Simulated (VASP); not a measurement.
# SnO (Romarchite) (P4/nmm) in VASP: further runs

SnO (Romarchite) is run at these levels: PBE+D3(BJ); tasks: single point.

Program: VASP 6.6.1. These are calculated values, not measurements. Logs are shortened: lines on timing, memory, paths and dates and some standing lists are left out, and cuts for length are marked.

## 1. The cell of the first run

The structure is tetragonal, space group P4/nmm (No. 129). The conventional cell has a = 3.799 Å, b = 3.799 Å, c = 4.841 Å, α = 90.00°, β = 90.00°, γ = 90.00°. Within 2.9 Å of Sn (site symmetry 4mm) lie 4 O at 2.22 Å. Within 2.9 Å of O (site symmetry -4m2) lie 4 Sn at 2.22 Å and 4 O at 2.69 Å.

## 2. Single point, PBE+D3(BJ)

INCAR

```
ALGO = Normal ; EDIFF = 1E-7
ENCUT = 520 ; GGA = PE
ISIF = 2 ; ISMEAR = 0
IVDW = 12 ; LASPH = True
LCHARG = False ; LREAL = False
LWAVE = False ; NBANDS = 28
NELM = 60 ; PREC = Accurate
SIGMA = 0.1
```

KPOINTS

```
k-points
0
Gamma
  6 6 4
```

POSCAR

```
SnO
1.0
    3.7986000000      0.0000000000      0.0000000000
    0.0000000000      3.7986000000      0.0000000000
    0.0000000000      0.0000000000      4.8408000000
Sn O
2 2
Direct
    0.5000000000      0.0000000000      0.2369000000
    0.0000000000      0.5000000000      0.7631000000
    0.0000000000      0.0000000000      0.0000000000
    0.5000000000      0.5000000000      0.0000000000
```

Potentials or basis: VASP PAW PBE potentials, release 64 (Sn_d, O).

Run with:

```bash
$ cat potpaw_PBE.64/Sn_d/POTCAR potpaw_PBE.64/O/POTCAR > POTCAR
$ mpirun -np 1 vasp_std > vasp.out
```

OUTCAR:

```text
EDIFF = 1E-7
   ENCUT = 520
   GGA = PE
   ISIF = 2
   ISMEAR = 0
   IVDW = 12
   LASPH = True
   LREAL = False
   NELM = 60
   PREC = Accurate
 IVDW          = 12

 ion  position               nearest neighbor table
   1  0.500  0.000  0.237-   3 2.22   4 2.22   4 2.22   3 2.22   2 3.53   2 3.53   2 3.53   2 3.53
                             2 3.70   2 3.70   2 3.70   2 3.70
   2  0.000  0.500  0.763-   3 2.22   4 2.22   3 2.22   4 2.22   1 3.53   1 3.53   1 3.53   1 3.53
                             1 3.70   1 3.70   1 3.70   1 3.70
   3  0.000  0.000  0.000-   1 2.22   2 2.22   2 2.22   1 2.22
   4  0.500  0.500  0.000-   1 2.22   2 2.22   1 2.22   2 2.22

  LATTYP: Found a simple tetragonal cell.
 ALAT       =     3.7986000000
 C/A-ratio  =     1.2743642395

  Lattice vectors:

 A1 = (   3.7986000000,   0.0000000000,   0.0000000000)
 A2 = (   0.0000000000,   3.7986000000,   0.0000000000)
 A3 = (   0.0000000000,   0.0000000000,   4.8408000000)

Analysis of symmetry for initial positions (statically):
=====================================================================
 Subroutine PRICEL returns:
 Original cell was already a primitive cell.

 Routine SETGRP: Setting up the symmetry group for a
 simple tetragonal supercell.

 Subroutine GETGRP returns: Found 16 space group operations
 (whereof  8 operations were pure point group operations)
 out of a pool of 16 trial point group operations.

The static configuration has the point symmetry D_2d.
 The point group associated with its full space group is D_4h.

Analysis of symmetry for dynamics (positions and initial velocities):
=====================================================================
 Subroutine PRICEL returns:
 Original cell was already a primitive cell.

 Routine SETGRP: Setting up the symmetry group for a
 simple tetragonal supercell.

 Subroutine GETGRP returns: Found 16 space group operations
 (whereof  8 operations were pure point group operations)
 out of a pool of 16 trial point group operations.

The dynamic configuration has the point symmetry D_2d.
 The point group associated with its full space group is D_4h.

 Subroutine INISYM returns: Found 16 space group operations
 (whereof  8 operations are pure point group operations),
 and found     1 'primitive' translations

----------------------------------------------------------------------------------------

                                     Primitive cell

  volume of cell :      69.8497

  direct lattice vectors                    reciprocal lattice vectors
     3.798600000  0.000000000  0.000000000     0.263254883  0.000000000  0.000000000
     0.000000000  3.798600000  0.000000000     0.000000000  0.263254883  0.000000000
     0.000000000  0.000000000  4.840800000     0.000000000  0.000000000  0.206577425

  length of vectors
     3.798600000  3.798600000  4.840800000     0.263254883  0.263254883  0.206577425

  position of ions in fractional coordinates (direct lattice)
     0.500000000  0.000000000  0.236900000
     0.000000000  0.500000000  0.763100000
     0.000000000  0.000000000  0.000000000
     0.500000000  0.500000000  0.000000000

  ion indices of the primitive-cell ions
   primitive index   ion index
                 1           1
                 2           2
                 3           3
                 4           4

----------------------------------------------------------------------------------------

 KPOINTS: k-points

Automatic generation of k-mesh.
 Grid dimensions read from file:
 generate k-points for:    6    6    4

 Generating k-lattice:

  Cartesian coordinates                     Fractional coordinates (reciprocal lattice)
     0.043875814  0.000000000  0.000000000     0.166666667  0.000000000  0.000000000
     0.000000000  0.043875814  0.000000000     0.000000000  0.166666667  0.000000000
     0.000000000  0.000000000  0.051644356     0.000000000  0.000000000  0.250000000

  Length of vectors
     0.043875814  0.043875814  0.051644356

  Shift w.r.t. Gamma in fractional coordinates (k-lattice)
     0.000000000  0.000000000  0.000000000

 Subroutine IBZKPT returns following result:
 ===========================================

 Found     30 irreducible k-points:

 Following reciprocal coordinates:
            Coordinates               Weight
  0.000000  0.000000  0.000000      1.000000
  0.166667  0.000000  0.000000      4.000000
  0.333333  0.000000  0.000000      4.000000
  0.500000  0.000000  0.000000      2.000000
  0.166667  0.166667  0.000000      4.000000
  0.333333  0.166667  0.000000      8.000000
[... 16 lines left out ...]
  0.333333  0.000000  0.500000      4.000000
  0.500000  0.000000  0.500000      2.000000
 [... further k-points ...]
   k-points           NKPTS =     30   k-points in BZ     NKDIM =     30   number of bands    NBANDS=     28
   number of dos      NEDOS =    301   number of ions     NIONS =      4
   total plane-waves  NPLWV =  28224
   dimension x,y,z NGX =    28 NGY =   28 NGZ =   36
   dimension x,y,z NGXF=    56 NGYF=   56 NGZF=   72
   ions per type =               2   2
   NGX,Y,Z   is equivalent  to a cutoff of  12.25, 12.25, 12.36 a.u.
   NGXF,Y,Z  is equivalent  to a cutoff of  24.51, 24.51, 24.73 a.u.
 SYSTEM =  unknown system
   PREC   = accura    normal or accurate (medium, high low for compatibility)
   ISTART =      0    job   : 0-new  1-cont  2-samecut
   ICHARG =      2    charge: 1-file 2-atom 10-const
   ISPIN  =      1    spin polarized calculation?
   LNONCOLLINEAR =      F non collinear calculations
   LSORBIT =      F    spin-orbit coupling
   LASPH  =      T    aspherical Exc in radial PAW
   ENCUT  =  520.0 eV  38.22 Ry    6.18 a.u.   7.06  7.06  9.00*2*pi/ulx,y,z
   NELM   =     60;   NELMIN=  2; NELMDL= -5     # of ELM steps
   EDIFF  = 0.1E-06   stopping-criterion for ELM
   LREAL  =      F    real-space projection
   EDIFFG = 0.1E-05   stopping-criterion for IOM
   NSW    =      0    number of steps for IOM
   IBRION =     -1    ionic relax: 0-MD 1-quasi-New 2-CG
   NFREE  =      0    steps in history (QN), initial steepest desc. (CG)
   ISIF   =      2    stress and relaxation
   ISYM   =      2    0-nonsym 1-usesym 2-fastsym
   POTIM  = 0.5000    time-step for ionic-motion
   TEBEG  =    0.0;   TEEND  =   0.0 temperature during run
   PSTRESS=    0.0 pullay stress
   NELECT =      40.0000    total number of electrons
   NUPDOWN=      -1.0000    fix difference up-down
   EMIN   =  10.00;   EMAX   =-10.00  energy-range for DOS
   EFERMI =   0.00;   METHOD = LEGACY
   ISMEAR =     0;   SIGMA  =   0.10  broadening in eV -4-tet -1-fermi 0-gaus
   EFERMI_NEDOS =   21; number of points for ismear=-14 and -15
   IALGO  =     38    algorithm
   IMIX   =      4    mixing-type and parameters
     AMIX     =   0.40;   BMIX     =  1.00
     AMIX_MAG =   1.60;   BMIX_MAG =  1.00
  volume/ion in A,a.u.               =      17.46       117.84
  Fermi-wavevector in a.u.,A,eV,Ry     =   1.359482  2.569048 25.146163  1.848191
  Thomas-Fermi vector in A             =   2.486226
   LORBIT       =      0    0 simple, 1 ext, 2 COOP (PROOUT), +10 PAW based schemes
   GGA     = PE    functional components
   LHFCALC =     F    Hartree Fock is set to
   AEXX    =    0.0000 exact exchange contribution
   IVDW    =    12    specifies the selected vdW correction
   LEPSILON=     F    determine dielectric tensor
   LRPA    =     F    only Hartree local field effects (RPA)
 non-spin polarized calculation
 Gauss-broadening in eV      SIGMA  =   0.10
  energy-cutoff  :      520.00
  volume of cell :       69.85
 maximum number of plane-waves:      1902
   NGX = 15   NGY = 15   NGZ = 19

 number of electron      39.9999994 magnetization

 Free energy of the ion-electron system (eV)
  ---------------------------------------------------
  ext. energy  EPLUGINS =         0.00000000
  ---------------------------------------------------
  free energy    TOTEN  =       -22.65963835 eV

  energy without entropy =      -22.65820007  energy(sigma->0) =      -22.65891921

 E-fermi :   7.2806     XC(G=0): -10.2676

 val. band max:        7.2512912442   @ k =   0.0000   0.0000   0.0000
 cond. band min:       7.3230586183   @ k =   0.5000   0.5000   0.0000
 fundamental gap:      0.0717673741
 Fermi energy:         7.2805730251

 k-point     1 :       0.0000    0.0000    0.0000
  band No.  band energies     occupation
      1     -14.8299      2.00000
      2     -14.3729      2.00000
      3     -14.3729      2.00000
      4     -14.3702      2.00000
      5     -14.3256      2.00000
      6     -14.3185      2.00000
[... 20 lines left out ...]
     27      14.0041      0.00000
     28      14.4079      0.00000

 k-point     2 :       0.1667    0.0000    0.0000
  band No.  band energies     occupation
      1     -14.8150      2.00000
      2     -14.3944      2.00000
      3     -14.3672      2.00000
      4     -14.3663      2.00000
      5     -14.3402      2.00000
      6     -14.3282      2.00000
[... 20 lines left out ...]
     27      14.2889      0.00000
     28      16.2939      0.00000

 k-point     3 :       0.3333    0.0000    0.0000
  band No.  band energies     occupation
      1     -14.7731      2.00000
      2     -14.5636      2.00000
      3     -14.3510      2.00000
      4     -14.3509      2.00000
      5     -14.3333      2.00000
      6     -14.3303      2.00000
[... 20 lines left out ...]
     27      14.7888      0.00000
     28      17.5099      0.00000

 k-point     4 :       0.5000    0.0000    0.0000
  band No.  band energies     occupation
      1     -14.6959      2.00000
      2     -14.6959      2.00000
      3     -14.3389      2.00000
      4     -14.3389      2.00000
      5     -14.3336      2.00000
      6     -14.3336      2.00000
[... 578 lines left out ...]
     27      15.3692      0.00000
     28      16.5204      0.00000

 k-point    23 :       0.3333    0.0000    0.5000
  band No.  band energies     occupation
      1     -14.7743      2.00000
      2     -14.5907      2.00000
      3     -14.3667      2.00000
      4     -14.3551      2.00000
      5     -14.3334      2.00000
      6     -14.3327      2.00000
[... 20 lines left out ...]
     27      15.6542      0.00000
     28      17.3805      0.00000

 k-point    24 :       0.5000    0.0000    0.5000
  band No.  band energies     occupation
      1     -14.7119      2.00000
      2     -14.7119      2.00000
      3     -14.3695      2.00000
      4     -14.3695      2.00000
      5     -14.3269      2.00000
      6     -14.3269      2.00000
[... 20 lines left out ...]
     27      16.2028      0.00000
     28      16.2028      0.00000

 [... further k-points ...]

------------------------ aborting loop because EDIFF is reached ----------------------------------------

 Edisp (eV)   -0.94143

 E8    (eV) :    -0.4083

  FORCE on cell =-STRESS in cart. coord.  units (eV):
  Direction    XX          YY          ZZ          XY          YZ          ZX
  --------------------------------------------------------------------------------------
  -------------------------------------------------------------------------------------
  Total       1.40350     1.40350     0.94630     0.00000     0.00000     0.00000
  in kB      32.19273    32.19273    21.70587     0.00000     0.00000     0.00000
  external pressure =       28.70 kB  Pullay stress =        0.00 kB

 VOLUME and BASIS-vectors are now :
 -----------------------------------------------------------------------------
  energy-cutoff  :      520.00
  volume of cell :       69.85
      direct lattice vectors                 reciprocal lattice vectors
     3.798600000  0.000000000  0.000000000     0.263254883  0.000000000  0.000000000
     0.000000000  3.798600000  0.000000000     0.000000000  0.263254883  0.000000000
     0.000000000  0.000000000  4.840800000     0.000000000  0.000000000  0.206577425

 POSITION                                       TOTAL-FORCE (eV/Angst)
 -----------------------------------------------------------------------------------
      1.89930      0.00000      1.14679        -0.000000      0.000000      0.619478
      0.00000      1.89930      3.69401         0.000000      0.000000     -0.619478
      0.00000      0.00000      0.00000        -0.000000      0.000000     -0.000000
      1.89930      1.89930      0.00000         0.000000     -0.000000     -0.000000
 -----------------------------------------------------------------------------------
    total drift:                                0.000000      0.000000      0.000000

  FREE ENERGIE OF THE ION-ELECTRON SYSTEM (eV)
  ---------------------------------------------------
  free  energy   TOTEN  =       -23.6010663185 eV

  energy  without entropy=      -23.5996280378  energy(sigma->0) =      -23.60034718
```

Run time: 30 s. Hardware: 1 thread of Intel Xeon Platinum 8488C (Sapphire Rapids), shared host; peak memory 0.2 GiB.

Results:

```
Free energy                : -23.6011 eV
Pressure                   : 2.9 GPa
Largest force              : 0.619 eV/Å
Band gap on the k mesh     : 0.07 eV, indirect (least direct gap 1.98 eV)
Dispersion energy per atom : -0.235 eV
```

Forces in eV/Å, atoms in the order of the input:
```
Sn   0.000  0.000  0.619
Sn   0.000  0.000 -0.619
O    0.000  0.000  0.000
O    0.000  0.000  0.000
```

Levels at points of the mesh, in eV from the valence-band top:
```csv
k point,band 17,band 18,band 19,band 20,band 21,band 22,band 23,band 24
"(0.00, 0.00, 0.00)",-3.56,-3.27,-3.27,0.00,2.08,4.32,4.70,4.70
"(0.50, 0.00, 0.00)",-4.95,-4.95,-2.75,-2.75,3.18,3.18,5.93,5.93
"(0.50, 0.50, 0.00)",-2.60,-2.60,-1.91,-1.91,0.07,0.07,4.46,4.46
"(0.00, 0.00, 0.50)",-3.28,-3.28,-3.13,-2.28,1.67,2.97,2.97,3.68
"(0.50, 0.00, 0.50)",-4.91,-4.91,-1.78,-1.78,2.56,2.56,5.44,5.44
"(0.50, 0.50, 0.50)",-2.69,-2.69,-2.60,-2.60,2.33,2.33,4.03,4.03
```

Caveat: spin-orbit coupling is left out, which moves the levels of the heavy elements. A k mesh can miss the band edges.

(Part 1 of 2 ends here.)
